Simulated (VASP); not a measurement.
**ZnTeS4: single point with r2SCAN+rVV10**

Crystal: ZnTeS4.

```
Zn Te S
1.0
    -3.07459    2.96927    4.45462
     3.07459   -2.96927    4.45462
     3.07459    2.96927   -4.45462
Zn Te S
1 1 4
Direct
  0.00000 0.50000 0.50000
  0.00000 0.00000 0.00000
  0.64703 0.62226 0.53915
  0.35297 0.89211 0.97523
  0.91689 0.37774 0.02477
  0.08311 0.10789 0.46085
```

| Quantity | Value |
| --- | --- |
| Program | VASP 6.6.1 |
| Task | single point |
| Functional | r2SCAN |
| Dispersion | rVV10 |
| Potentials or basis | VASP PAW PBE potentials, release 64 (Zn, Te, S) |
| Cutoff | 550 eV |
| k mesh | 6 × 6 × 6 |
| Occupations | fermi-dirac, width 0.03 eV |
| Spin | no spin polarisation |
| Dipole correction | no |
| Further INCAR settings | ALGO = Normal; EDIFF = 1e-06; NBANDS = 30 |

The pressure is -0.1 GPa. The largest force is 0.043 eV/Å and the band gap on the k mesh is 1.57 eV (least direct gap 1.83 eV).

Forces in eV/Å, atoms in the order of the input:
```
Zn   0.000  0.000  0.000
Te   0.000  0.000  0.000
S    0.031  0.021  0.020
S    0.031 -0.021 -0.020
S   -0.031  0.021 -0.020
S   -0.031 -0.021  0.020
```

Levels at points of the mesh, in eV from the valence-band top:
```csv
k point,band 18,band 19,band 20,band 21,band 22,band 23,band 24,band 25
"(0.00, 0.00, 0.00)",-1.04,-0.81,-0.05,-0.04,2.02,3.16,4.62,4.75
"(0.50, 0.00, 0.00)",-0.74,-0.70,-0.31,-0.22,2.16,3.82,4.21,4.45
"(0.00, 0.50, 0.00)",-0.94,-0.93,-0.37,-0.14,2.02,3.55,3.90,4.15
"(0.50, 0.50, 0.00)",-0.66,-0.59,-0.40,0.00,1.94,3.29,3.29,4.63
"(0.50, 0.50, 0.50)",-1.09,-0.95,-0.50,-0.26,1.57,3.44,4.04,4.06
```

Run time: 35 min on 1 thread of Oxide Virtual Turin-like Processor, with other jobs on the host, peak memory 0.87 GiB.

Caveat: the PAW data sets were made with another functional, which shifts forces and pressure a little; spin-orbit coupling is left out, which moves the levels of the heavy elements. A k mesh can miss the band edges.
